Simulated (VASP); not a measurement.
Wanted: the native input for a VASP 6.6.1 run.

| Property | Result |
| --- | --- |
| Task | single point |
| Functional | PBE |
| Dispersion | D3(BJ) |
| Potentials or basis | VASP PAW PBE potentials, release 64 (Ge_d, Sn_d, C) |
| Cutoff | 520 eV |
| k mesh | 6 × 6 × 1 |
| Occupations | gaussian, width 0.05 eV |
| Spin | collinear spin |
| Starting moments | [0.0, 0.0, 2.0] μB |
| Dipole correction | yes |
| Further INCAR settings | ALGO = Normal; EDIFF = 1e-06; NBANDS = 27; NELMDL = -8 |

The structure of SnGeC lies in POSCAR:

```
SnGeC
1.0
    4.3384064002      0.0000000000      0.0000000000
   -2.1692032001      3.7571701546      0.0000000000
    0.0000000000      0.0000000000     17.7770937328
Ge Sn C
1 1 1
Direct
    0.3333333333      0.6666666667      0.2687218622
    0.6666666667      0.3333333333      0.2250086578
    0.8888888889      0.1111111111      0.3874139292
```

These files were run (other wordings do the same):

INCAR

```
SYSTEM = SnGeC
ALGO     = Normal         ! electronic algorithm
DIPOL    = 0.5 0.5 0.294
EDIFF    = 1E-6           ! SCF threshold, eV
ENCUT    = 520            ! plane-wave cutoff, eV
GGA      = PE             ! functional
GGA_COMPAT= .FALSE.      
IDIPOL   = 3            
ISIF     = 2              ! what is computed and relaxed
ISMEAR   = 0              ! smearing method
ISPIN    = 2              ! spin polarisation
IVDW     = 12             ! dispersion correction
LASPH    = .TRUE.         ! aspherical terms in the spheres
LCHARG   = .TRUE.         ! write CHGCAR
LDIPOL   = .TRUE.       
LELF     = .TRUE.         ! ELF
LORBIT   = 11             ! projections on sites
LREAL    = .FALSE.        ! projectors in reciprocal space
LVACPOTAV= .TRUE.       
LVHAR    = .TRUE.       
LWAVE    = .FALSE.        ! write WAVECAR
MAGMOM   = 0 0 2          ! initial moments
NBANDS   = 27             ! bands
NELM     = 200            ! most SCF steps
NELMDL   = -8           
PREC     = Accurate       ! precision mode
SIGMA    = 0.05           ! smearing width, eV
```

KPOINTS

```
k-points
0
G
  6 6 1
  0 0 0
```

Potentials or basis: VASP PAW PBE potentials, release 64 (Ge_d, Sn_d, C).

Run with:

```sh
$ cat potpaw_PBE.64/Ge_d/POTCAR potpaw_PBE.64/Sn_d/POTCAR potpaw_PBE.64/C/POTCAR > POTCAR
$ mpirun -np 1 vasp_std > vasp.out
```

It gave:

- Largest force: 1.364 eV/Å
- Net moment: 1.89 μB per cell
- Site moments: Ge -0.01; Sn +0.00; C +0.90 μB
- Valence electrons inside the program's atomic spheres: Ge 12.25; Sn 12.27; C 2.00
- Dispersion energy per atom: -0.158 eV

Wall time 10 min on 1 thread of Oxide Virtual Turin-like Processor (shared host), peak memory 0.57 GiB.
